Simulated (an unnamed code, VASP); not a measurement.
One calculation of SiC, two programs

```
Si C
1.0
     3.15657    0.00000    0.00000
    -1.57829    2.73367    0.00000
     0.00000    0.00000   18.20000
Si C
1 1
Direct
  0.00000 0.00000 0.60097
  0.66667 0.33333 0.60130
```

Alike in both runs: task single point; functional revPBE; dispersion D3(BJ); k mesh 12 × 12 × 1; occupations gaussian, width 0.04 eV; no spin polarisation.

```csv
,VASP,unnamed code
version,VASP 6.6.1,unnamed code
potentials or method,"VASP PAW PBE potentials, release 64 (Si, C)","scalar-relativistic, plane waves, PAW"
plane-wave cutoff (eV),520,420
valence electrons in the cell,8,8
```

```csv
,VASP,unnamed code,unnamed code less VASP
gap on the k mesh at the Fermi level (eV),2.39,2.39,+0.006
least direct gap on the mesh (eV),2.39,2.39,+0.006
rms of the force components (eV/Å),0.020,0.019,-0.0001
```

VASP's potentials were made for PBE, not for revPBE. Atom by atom the forces differ by 0.000 eV/Å (rms over components). The unnamed code's warnings: xc potential rough in thin density.

Cost of the runs:

- unnamed code: 1.4 s of wall time on 2 threads of an Intel Xeon 6975P-C (Granite Rapids), started by `dft run input.yaml --threads 2 --pin off --max-ram 5120MiB --backend cpu --events-out ev --progress --plain --runs-dir out`.

Each run was timed once on a shared host, so it is rough. A run may also have computed things that aren't shown. The unnamed code was a development build. These times show the scale of the cost.
